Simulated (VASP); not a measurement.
A run of VASP 6.6.1:

The input INCAR:

```
PREC = Accurate
ENCUT = 600
EDIFF = 1E-6
ISMEAR = 0
SIGMA = 0.2
LREAL = False
LASPH = True
NELM = 120
ALGO = Normal
ISIF = 2
LWAVE = False
LCHARG = True
GGA = PE
LELF = True
LVHAR = True
NBANDS = 49
GGA_COMPAT = False
```

Contents of KPOINTS:

```
regular mesh
0
Gamma
  4 4 4
```

The input POSCAR:

```
Zr2Pb3C3
1.0
   -2.6384799818      2.6384799818      6.2284255564
    2.6384799818     -2.6384799818      6.2284255564
    2.6384799818      2.6384799818     -6.2284255564
Zr Pb C
2 3 3
Direct
    0.5000000000      0.0000000000      0.5000000000
    0.0000000000      0.5000000000      0.5000000000
    0.7500000000      0.2500000000      0.5000000000
    0.2500000000      0.7500000000      0.5000000000
    0.5000000000      0.5000000000      0.0000000000
    0.6908838318      0.6908838318      0.0000000000
    0.3091161682      0.3091161682      0.0000000000
    0.0000000000      0.0000000000      0.0000000000
```

Potentials or basis: VASP PAW PBE potentials, release 64 (Zr_sv, Pb_d, C).

Run with:

```console
$ cat potpaw_PBE.64/Zr_sv/POTCAR potpaw_PBE.64/Pb_d/POTCAR potpaw_PBE.64/C/POTCAR > POTCAR
$ mpirun -np 1 vasp_std > vasp.out
```

Hardware: 1 thread of Intel Xeon 8259CL, on a shared host.

Question: Estimate the wall time of this run.

Answer: Run time: 11 min on 1 thread of Intel Xeon 8259CL, with other jobs on the host, peak memory 0.56 GiB. Counts: scf iterations 16, k points 13.
